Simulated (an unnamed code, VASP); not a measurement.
Ga2Sb2CO: VASP beside the unnamed code

```
Sb Ga O C
1.0
     4.33438    0.00000    0.00000
    -2.16719    3.75368    0.00000
     0.00000    0.00000   23.61974
Sb Ga O C
2 2 1 1
Cartesian
  0.0000 0.0000 4.0000
  0.0000 2.5025 7.6992
  0.0000 2.5025 4.8848
  2.1672 1.2512 8.4697
  1.6856 3.7537 11.8697
  1.6856 3.7537 13.0197
```

Alike in both runs: task single point; functional PBE; dispersion D3(BJ); k mesh 6 × 6 × 1; occupations gaussian, width 0.1 eV; no spin polarisation.

|  | VASP | unnamed code |
| --- | --- | --- |
| version | VASP 6.6.1 | unnamed code |
| potentials or method | VASP PAW PBE potentials, release 64 (Sb, Ga_d, O, C) | scalar-relativistic, plane waves, PAW |
| plane-wave cutoff (eV) | 520 | 420 |
| valence electrons in the cell | 46 | 66 |

|  | VASP | unnamed code | unnamed code less VASP |
| --- | --- | --- | --- |
| gap on the k mesh at the Fermi level (eV) | 0.04 | 0.03 | -0.004 |
| least direct gap on the mesh (eV) | 0.15 | 0.15 | +0.005 |
| rms of the force components (eV/Å) | 0.233 | 0.501 | +0.2682 |

One of these differences is far larger than is usual between the two programs; its cause wasn't traced. VASP's potentials hold 46 valence electrons a cell and the unnamed code's 66, so a difference there can come from the potentials and not from the codes.

Spin-orbit coupling is off throughout. Noted on VASP's run: the standard files for N, O and F lose accuracy on very short bonds.

How long it took:

|  | VASP | unnamed code |
| --- | --- | --- |
| wall time | not given | 36 s |
| run on | 1 core | 1 thread |
| processor | Intel Xeon 6975P-C (Granite Rapids) | Arm Neoverse V1 |
| launch command | `mpirun -np 1 vasp_std > vasp.out` | `dft run input.yaml --threads 1 --pin off --max-ram 3072MiB --backend cpu --events-out ev --progress --plain --runs-dir out` |

Each run was timed once on a shared host, so it is rough. A run may also have computed things that aren't shown. The unnamed code was a development build. These times show the scale of the cost.
